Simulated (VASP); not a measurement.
Crystal: Co.

```
CELL_PARAMETERS angstrom
2.23683 0.00000 0.00000
0.00000 2.23683 0.00000
0.00000 0.00000 2.23683
ATOMIC_POSITIONS crystal
Co 0.00000 0.00000 0.00000
```

This cell differs from its parent crystal: volume scaled by 0.92.

Base run:

* Program: VASP 6.6.1
* Functional: revPBE
* Potentials or basis: VASP PAW PBE potentials, release 64 (Co_sv)
* Cutoff: 600 eV
* k mesh: 15 × 15 × 15
* Occupations: fermi-dirac, width 0.1 eV
* Spin: no spin polarisation

Its results: pressure 13.8 GPa.

Problem. The run is repeated on the same cell with these changes: potentials or basis from VASP PAW PBE potentials, release 64 (Co_sv) to VASP PAW PBE potentials, release 64 (Co); cutoff from 600 eV to 520 eV; further incar settings from ALGO = Normal; EDIFF = 1e-06; NBANDS = 14 to ALGO = Normal; EDIFF = 1e-06; NBANDS = 10; valence electrons from 17 to 9. What comes out?

Solution. Pressure 16.1 GPa.

Caveats: the PAW data sets were made with another functional, which shifts forces and pressure a little; the run has no spin polarisation.

Time and hardware: of two timed runs behind this (revPBE single point), the shorter took 5.7 s of wall time and the longer 15 s, on one MPI rank of AMD EPYC 9R45 (Zen 5) or Intel Xeon 6975P-C (Granite Rapids). Launch command: `mpirun -np 1 vasp_std > vasp.out`. The hosts were shared with other jobs, which can slow a run.
